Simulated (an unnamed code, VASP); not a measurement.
**One calculation of GaSb4, two programs**

```
Ga Sb
1.0
    -3.33836    3.33836    3.33836
     3.33836   -3.33836    3.33836
     3.33836    3.33836   -3.33836
Ga Sb
1 4
Direct
  0.00000 0.00000 0.00000
  0.00000 0.00000 0.50000
  0.00000 0.50000 0.00000
  0.50000 0.00000 0.00000
  0.50000 0.50000 0.50000
```

Change from the starting cell: species swapped into the CrGa4 type (Im-3m, No. 229).

Alike in both runs: functional PBE; k mesh 8 × 8 × 8; occupations gaussian, width 0.1 eV; no spin polarisation.

The unnamed code relaxed the structure, and its values are those at the end. VASP's run is a single point on that final structure, the one shown.

|  | VASP | unnamed code |
| --- | --- | --- |
| version | VASP 6.6.1 | unnamed code |
| potentials or method | VASP PAW PBE potentials, release 64 (Ga_d, Sb) | scalar-relativistic, plane waves, PAW |
| plane-wave cutoff (eV) | 520 | 420 |
| valence electrons in the cell | 33 | 73 |

|  | VASP | unnamed code | unnamed code less VASP |
| --- | --- | --- | --- |
| gap on the k mesh at the Fermi level (eV) | none | none | - |
| pressure (GPa) | 0.0 | 0.0 | +0.02 |

A gap of «none» marks a metal or a gap that the smearing closes. With one functional, cell and mesh, what is left measures potentials, basis and numerics. VASP's potentials hold 33 valence electrons a cell and the unnamed code's 73, so a difference there can come from the potentials and not from the codes.

Spin-orbit coupling is off throughout.

Cost of the runs:

- unnamed code: 112 s of wall time on 1 thread of an Intel Xeon at 2.5 GHz (Skylake/Cascade Lake), started by `dft run input.yaml --threads 1 --pin off --max-ram 2560MiB --backend cpu --events-out ev --progress --plain --runs-dir out`.

Each time is that of a single run on a shared host, so it is rough. The unnamed code's time covers its whole relaxation, of 5 steps. The unnamed code was a development build.
